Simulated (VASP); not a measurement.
# Sc (P6/mmm) in VASP: notebook, part 2 of 2

VASP 6.6.1.

**3. Single point, revPBE (28.32 Å³/atom)**

This run uses another cell than the first one, of 28.32 Å³/atom.

Contents of INCAR:

```
PREC     = Accurate       # precision mode
ENCUT    = 520            # plane-wave cutoff, eV
EDIFF    = 1E-7           # SCF threshold, eV
ISMEAR   = -1             # smearing method
SIGMA    = 0.1            # smearing width, eV
LREAL    = F              # projectors in reciprocal space
LASPH    = T              # aspherical terms in the spheres
NELM     = 80             # most SCF steps
ALGO     = Normal         # electronic algorithm
ISIF     = 2              # what is computed and relaxed
LWAVE    = F              # write WAVECAR
LCHARG   = F              # write CHGCAR
GGA      = RE             # functional
NBANDS   = 24             # bands
```

Contents of KPOINTS:

```
Automatic mesh
0
Gamma
  8 8 11
```

Contents of POSCAR:

```
Sc
1.0
    5.3954042350      0.0000000000      0.0000000000
   -2.6977021175      4.6725571312      0.0000000000
    0.0000000000      0.0000000000      3.3704177308
Sc
3
Direct
    0.0000000000      0.0000000000      0.0000000000
    0.3333333333      0.6666666667      0.5000000000
    0.6666666667      0.3333333333      0.5000000000
```

Potentials or basis: VASP PAW PBE potentials, release 64 (Sc_sv).

Command:

```sh
cat potpaw_PBE.64/Sc_sv/POTCAR > POTCAR
mpirun -np 1 vasp_std > vasp.out
```

OUTCAR:

```text
PREC = Accurate
   ENCUT = 520
   EDIFF = 1E-7
   ISMEAR = -1
   LREAL = F
   LASPH = T
   NELM = 80
   ISIF = 2
   GGA = RE

 ion  position               nearest neighbor table
   1  0.000  0.000  0.000-
   2  0.333  0.667  0.500-   3 3.12   3 3.12   3 3.12
   3  0.667  0.333  0.500-   2 3.12   2 3.12   2 3.12

  LATTYP: Found a hexagonal cell.
 ALAT       =     5.3954042350
 C/A-ratio  =     0.6246830792

  Lattice vectors:

 A1 = (   5.3954042350,   0.0000000000,   0.0000000000)
 A2 = (  -2.6977021175,   4.6725571312,   0.0000000000)
 A3 = (   0.0000000000,   0.0000000000,   3.3704177308)

Analysis of symmetry for initial positions (statically):
=====================================================================
 Subroutine PRICEL returns:
 Original cell was already a primitive cell.

 Routine SETGRP: Setting up the symmetry group for a
 hexagonal supercell.

 Subroutine GETGRP returns: Found 24 space group operations
 (whereof 24 operations were pure point group operations)
 out of a pool of 24 trial point group operations.

The static configuration has the point symmetry D_6h.

Analysis of symmetry for dynamics (positions and initial velocities):
=====================================================================
 Subroutine PRICEL returns:
 Original cell was already a primitive cell.

 Routine SETGRP: Setting up the symmetry group for a
 hexagonal supercell.

 Subroutine GETGRP returns: Found 24 space group operations
 (whereof 24 operations were pure point group operations)
 out of a pool of 24 trial point group operations.

The dynamic configuration has the point symmetry D_6h.

 Subroutine INISYM returns: Found 24 space group operations
 (whereof 24 operations are pure point group operations),
 and found     1 'primitive' translations

[... 103 lines left out ...]
   ISYM   =      2    0-nonsym 1-usesym 2-fastsym
   POTIM  = 0.5000    time-step for ionic-motion
   TEBEG  =    0.0;   TEEND  =   0.0 temperature during run
   PSTRESS=    0.0 pullay stress
   NELECT =      33.0000    total number of electrons
   NUPDOWN=      -1.0000    fix difference up-down
   EMIN   =  10.00;   EMAX   =-10.00  energy-range for DOS
   EFERMI =   0.00;   METHOD = LEGACY
   ISMEAR =    -1;   SIGMA  =   0.10  broadening in eV -4-tet -1-fermi 0-gaus
   EFERMI_NEDOS =   21; number of points for ismear=-14 and -15
   IALGO  =     38    algorithm
   IMIX   =      4    mixing-type and parameters
     AMIX     =   0.40;   BMIX     =  1.00
     AMIX_MAG =   1.60;   BMIX_MAG =  1.00
  volume/ion in A,a.u.               =      28.32       191.13
  Fermi-wavevector in a.u.,A,eV,Ry     =   1.194424  2.257135 19.410750  1.426650
  Thomas-Fermi vector in A             =   2.330415
   LORBIT       =      0    0 simple, 1 ext, 2 COOP (PROOUT), +10 PAW based schemes
   GGA     = RE    functional components
   LHFCALC =     F    Hartree Fock is set to
   AEXX    =    0.0000 exact exchange contribution
   IVDW    =     0    specifies the selected vdW correction
   LEPSILON=     F    determine dielectric tensor
   LRPA    =     F    only Hartree local field effects (RPA)
 non-spin polarized calculation
  energy-cutoff  :      520.00
  volume of cell :       84.97
 maximum number of plane-waves:      2318
   NGX = 21   NGY = 21   NGZ = 13

 number of electron      33.0000001 magnetization

 Free energy of the ion-electron system (eV)
  ---------------------------------------------------
  ext. energy  EPLUGINS =         0.00000000
  ---------------------------------------------------
  free energy    TOTEN  =       -17.77327471 eV

  energy without entropy =      -17.55493432  energy(sigma->0) =      -17.66410451

 E-fermi :   2.9718     XC(G=0):  -9.2440

 val. band max:        2.9714901765   @ k =   0.2500   0.1250   0.3636
 cond. band min:       2.9939391194   @ k =   0.2500  -0.0000   0.1818
 fundamental gap:      0.0224489430
 Fermi energy:         2.9717783334

 k-point     1 :       0.0000    0.0000    0.0000
  band No.  band energies     occupation
      1     -46.9559      2.00000
      2     -46.9072      2.00000
      3     -46.8614      2.00000
      4     -25.5540      2.00000
      5     -25.5540      2.00000
      6     -25.5286      2.00000
[... 637 lines left out ...]
     23       4.9007      0.00000
     24       5.2702      0.00000

 [... further k-points ...]
[... 5 lines left out ...]
  --------------------------------------------------------------------------------------
  -------------------------------------------------------------------------------------
  Total       -2.4297101     -2.4297101     -2.5605253      0.0000000      0.0000000      0.0000000
  in kB      -45.8144738    -45.8144738    -48.2811176      0.0000000      0.0000000      0.0000000
  external PRESSURE =     -46.6366884 kB  Pullay stress =       0.0000000 kB

 VOLUME and BASIS-vectors are now :
 -----------------------------------------------------------------------------
  energy-cutoff  :      520.00
  volume of cell :       84.97
      direct lattice vectors                 reciprocal lattice vectors
     5.395404235  0.000000000  0.000000000     0.185342925  0.107007787  0.000000000
    -2.697702117  4.672557131  0.000000000     0.000000000  0.214015575  0.000000000
     0.000000000  0.000000000  3.370417731     0.000000000  0.000000000  0.296699127

 POSITION                                       TOTAL-FORCE (eV/Angst)
 -----------------------------------------------------------------------------------
      0.00000      0.00000      0.00000         0.000000      0.000000      0.000000
     -0.00000      3.11504      1.68521        -0.000000     -0.000000      0.000000
      2.69770      1.55752      1.68521        -0.000000      0.000000     -0.000000
 -----------------------------------------------------------------------------------
    total drift:                               -0.000000      0.000000      0.000000

  FREE ENERGIE OF THE ION-ELECTRON SYSTEM (eV)
  ---------------------------------------------------
  free  energy   TOTEN  =       -17.7732747075 eV

  energy  without entropy=      -17.5549343185  energy(sigma->0) =      -17.66410451
```

OSZICAR:

```text
N       E                     dE             d eps       ncg     rms          rms(c)
DAV:   1     0.551049123995E+03    0.55105E+03   -0.14131E+04  2888   0.137E+03
DAV:   2     0.258250630070E+01   -0.54847E+03   -0.53955E+03  3784   0.633E+02
DAV:   3    -0.196388437331E+02   -0.22221E+02   -0.21576E+02  4712   0.169E+02
DAV:   4    -0.202231624620E+02   -0.58432E+00   -0.57018E+00  4848   0.277E+01
DAV:   5    -0.202371527459E+02   -0.13990E-01   -0.13918E-01  4656   0.470E+00    0.847E+00
DAV:   6    -0.180270535094E+02    0.22101E+01   -0.52343E+00  4032   0.222E+01    0.249E+00
DAV:   7    -0.177965149728E+02    0.23054E+00   -0.11787E+00  4416   0.961E+00    0.131E+00
DAV:   8    -0.177840177038E+02    0.12497E-01   -0.10112E-01  4792   0.291E+00    0.826E-01
DAV:   9    -0.177749865171E+02    0.90312E-02   -0.53501E-02  4744   0.274E+00    0.262E-01
DAV:  10    -0.177732326022E+02    0.17539E-02   -0.13523E-02  4496   0.118E+00    0.407E-02
DAV:  11    -0.177732772324E+02   -0.44630E-04   -0.44711E-04  4912   0.216E-01    0.221E-02
DAV:  12    -0.177732769284E+02    0.30402E-06   -0.71304E-05  4704   0.104E-01    0.929E-03
DAV:  13    -0.177732746138E+02    0.23146E-05   -0.91262E-06  4568   0.379E-02    0.137E-03
DAV:  14    -0.177732747075E+02   -0.93784E-07   -0.67104E-07  4264   0.117E-02
   1 F= -.17773275E+02 E0= -.17664105E+02  d E =-.218340E+00
```

stdout:

```text
POSCAR found type information on POSCAR Sc
 POSCAR found :  1 types and       3 ions
 scaLAPACK will be used
 -----------------------------------------------------------------------------
|                                                                             |
|                                                                             |
|     You enforced a specific xc type in the INCAR file but a different       |
|     I HOPE YOU KNOW WHAT YOU ARE DOING!                                     |
|                                                                             |
 -----------------------------------------------------------------------------

 LDA part: xc-table for (Slater+PW92), standard interpolation
 POSCAR, INCAR and KPOINTS ok, starting setup
 FFT: planning ... GRIDC
 FFT: planning ... GRID_SOFT
 FFT: planning ... GRID
 WAVECAR not read
 entering main loop
```

It took 2.1 min on 1 thread of Intel Xeon Platinum 8259CL at 2.50GHz (Skylake/Cascade Lake), shared host; peak memory 0.25 GiB.

Results:

| Property | Result |
| --- | --- |
| Free energy | -17.7733 eV |
| Pressure | -4.7 GPa |
| Band gap on the k mesh | zero (an odd number of electrons rules out a gap without spin polarisation) |

Stress tensor (GPa, compression positive):
```
-4.58  0.00  0.00
 0.00 -4.58  0.00
 0.00  0.00 -4.83
```

Levels at points of the mesh, in eV from the Fermi level:
| k point | band 13 | band 14 | band 15 | band 16 | band 17 | band 18 | band 19 | band 20 | band 21 | band 22 |
| --- | --- | --- | --- | --- | --- | --- | --- | --- | --- | --- |
| (0.00, 0.00, 0.00) | -4.82 | -0.60 | -0.10 | -0.10 | -0.09 | -0.09 | 0.55 | 1.36 | 1.76 | 1.76 |
| (0.50, 0.00, 0.00) | -3.01 | -2.98 | -1.42 | 0.40 | 0.45 | 0.56 | 0.60 | 0.90 | 1.20 | 1.51 |

Caveat: the cell stands under tension; the PAW data sets were made with another functional, which shifts forces and pressure a little.

**4. Single point, revPBE**

This run uses another cell than the first one, of 25.29 Å³/atom.

Contents of INCAR:

```
SYSTEM = Sc
  PREC = Accurate
  ENCUT = 520
  EDIFF = 1E-6
  ISMEAR = -1
  SIGMA = 0.1
  LREAL = .FALSE.
  LASPH = .TRUE.
  NELM = 80
  ALGO = Normal
  ISIF = 2
  LWAVE = .FALSE.
  LCHARG = .TRUE.
  GGA = RE
  LELF = .TRUE.
  LVHAR = .TRUE.
  NBANDS = 24
```

Contents of KPOINTS:

```
Automatic mesh
0
G
  9 9 13
  0 0 0
```

Contents of POSCAR:

```
Sc
1.0
    5.1953879283      0.0000000000      0.0000000000
   -2.5976939642      4.4993379285      0.0000000000
    0.0000000000      0.0000000000      3.2454709285
Sc
3
Direct
    0.0000000000      0.0000000000      0.0000000000
    0.3333333333      0.6666666667      0.5000000000
    0.6666666667      0.3333333333      0.5000000000
```

Potentials or basis: VASP PAW PBE potentials, release 64 (Sc_sv).

Command:

```sh
cat potpaw_PBE.64/Sc_sv/POTCAR > POTCAR
mpirun -np 1 vasp_std > vasp.out
```

OUTCAR:

```text
SYSTEM = Sc
   PREC = Accurate
   ENCUT = 520
   EDIFF = 1E-6
   ISMEAR = -1
   LREAL = .FALSE.
   LASPH = .TRUE.
   NELM = 80
   ISIF = 2
   GGA = RE

 ion  position               nearest neighbor table
   1  0.000  0.000  0.000-   2 3.41   3 3.41   2 3.41   3 3.41   3 3.41   3 3.41   2 3.41   2 3.41
                             3 3.41   3 3.41   2 3.41   2 3.41
   2  0.333  0.667  0.500-   3 3.00   3 3.00   3 3.00   1 3.41   1 3.41   1 3.41   1 3.41   1 3.41
                             1 3.41
   3  0.667  0.333  0.500-   2 3.00   2 3.00   2 3.00   1 3.41   1 3.41   1 3.41   1 3.41   1 3.41
                             1 3.41

  LATTYP: Found a hexagonal cell.
[... 846 lines left out ...]
  --------------------------------------------------------------------------------------
  -------------------------------------------------------------------------------------
  Total        0.0017760      0.0017760      0.0017388     -0.0000000      0.0000000      0.0000000
  in kB        0.0375068      0.0375068      0.0367214     -0.0000000      0.0000000      0.0000000
  external PRESSURE =       0.0372450 kB  Pullay stress =       0.0000000 kB

 VOLUME and BASIS-vectors are now :
 -----------------------------------------------------------------------------
  energy-cutoff  :      520.00
  volume of cell :       75.87
      direct lattice vectors                 reciprocal lattice vectors
     5.195387928  0.000000000  0.000000000     0.192478409  0.111127461  0.000000000
    -2.597693964  4.499337929  0.000000000     0.000000000  0.222254922  0.000000000
     0.000000000  0.000000000  3.245470929     0.000000000  0.000000000  0.308121694

 POSITION                                       TOTAL-FORCE (eV/Angst)
 -----------------------------------------------------------------------------------
      0.00000      0.00000      0.00000        -0.000000     -0.000000      0.000000
     -0.00000      2.99956      1.62274        -0.000000      0.000000      0.000000
      2.59769      1.49978      1.62274         0.000000      0.000000      0.000000
 -----------------------------------------------------------------------------------
    total drift:                                0.000000      0.000000      0.000000

  FREE ENERGIE OF THE ION-ELECTRON SYSTEM (eV)
  ---------------------------------------------------
  free  energy   TOTEN  =       -17.9134277137 eV

  energy  without entropy=      -17.7154625494  energy(sigma->0) =      -17.81444513
```

OSZICAR:

```text
N       E                     dE             d eps       ncg     rms          rms(c)
DAV:   1     0.557869646406E+03    0.55787E+03   -0.14282E+04  4032   0.142E+03
DAV:   2     0.376558388519E+01   -0.55410E+03   -0.54510E+03  5232   0.641E+02
DAV:   3    -0.194355634844E+02   -0.23201E+02   -0.22407E+02  6584   0.175E+02
DAV:   4    -0.200404569898E+02   -0.60489E+00   -0.58935E+00  6784   0.281E+01
DAV:   5    -0.200537015194E+02   -0.13245E-01   -0.13203E-01  6600   0.469E+00    0.904E+00
DAV:   6    -0.181565153426E+02    0.18972E+01   -0.43587E+00  5592   0.212E+01    0.270E+00
DAV:   7    -0.179329017909E+02    0.22361E+00   -0.10510E+00  6032   0.973E+00    0.119E+00
DAV:   8    -0.179215936145E+02    0.11308E-01   -0.70682E-02  6664   0.316E+00    0.736E-01
DAV:   9    -0.179142034459E+02    0.73902E-02   -0.36279E-02  7152   0.235E+00    0.197E-01
DAV:  10    -0.179134047409E+02    0.79870E-03   -0.62025E-03  6136   0.914E-01    0.341E-02
DAV:  11    -0.179134265111E+02   -0.21770E-04   -0.23827E-04  6880   0.165E-01    0.149E-02
DAV:  12    -0.179134308599E+02   -0.43488E-05   -0.25307E-05  6480   0.658E-02    0.714E-03
DAV:  13    -0.179134277272E+02    0.31327E-05   -0.52880E-06  5856   0.299E-02    0.869E-04
DAV:  14    -0.179134277137E+02    0.13485E-07   -0.31451E-07  3592   0.960E-03
   1 F= -.17913428E+02 E0= -.17814445E+02  d E =-.197965E+00
```

stdout:

```text
POSCAR found type information on POSCAR Sc
 POSCAR found :  1 types and       3 ions
 scaLAPACK will be used
 -----------------------------------------------------------------------------
|                                                                             |
|                                                                             |
|     You enforced a specific xc type in the INCAR file but a different       |
|     I HOPE YOU KNOW WHAT YOU ARE DOING!                                     |
|                                                                             |
 -----------------------------------------------------------------------------

 LDA part: xc-table for (Slater+PW92), standard interpolation
 POSCAR, INCAR and KPOINTS ok, starting setup
 FFT: planning ... GRIDC
 FFT: planning ... GRID_SOFT
 FFT: planning ... GRID
 WAVECAR not read
 entering main loop
```

It took 2.7 min on 1 thread of Intel Xeon Platinum 8259CL at 2.50GHz (Skylake/Cascade Lake), shared host; peak memory 0.26 GiB.

What came out:

```yaml
Free_energy: -17.9134 eV
Pressure: 0.0 GPa
Band_gap_on_the_k_mesh: zero (an odd number of electrons rules out a gap without spin polarisation)
```

Levels at points of the mesh, in eV from the Fermi level:
| k point | band 14 | band 15 | band 16 | band 17 | band 18 | band 19 |
| --- | --- | --- | --- | --- | --- | --- |
| (0.00, 0.00, 0.00) | -0.71 | -0.07 | -0.07 | -0.05 | -0.05 | 0.66 |

Caveat: the PAW data sets were made with another functional, which shifts forces and pressure a little.

**5. Overview**

```tsv
cell	k mesh	gap on the mesh (eV)	pressure (GPa)
a = 5.330, b = 5.330, c = 3.330 Å, angles 90.0, 90.0, 120.0°, 3 atoms	8 × 8 × 11	none	-3.4
a = 5.395, b = 5.395, c = 3.370 Å, angles 90.0, 90.0, 120.0°, 3 atoms	8 × 8 × 11	none	-4.7
a = 5.195, b = 5.195, c = 3.245 Å, angles 90.0, 90.0, 120.0°, 3 atoms	9 × 9 × 13	none	0.0
```

Alike in all rows: task single point; level revPBE; potentials or basis VASP PAW PBE potentials, release 64 (Sc_sv); no spin polarisation; cutoff (eV) 520; smearing fermi-dirac 0.1 eV.

Caveats: the PAW data sets were made with another functional, which shifts forces and pressure a little; the cell stands under tension (at least some runs).

Total energies depend on the potentials used, so only differences within one code and one set of settings carry meaning.

The gap in the log of VASP goes by the Fermi energy; the results here count the filled bands.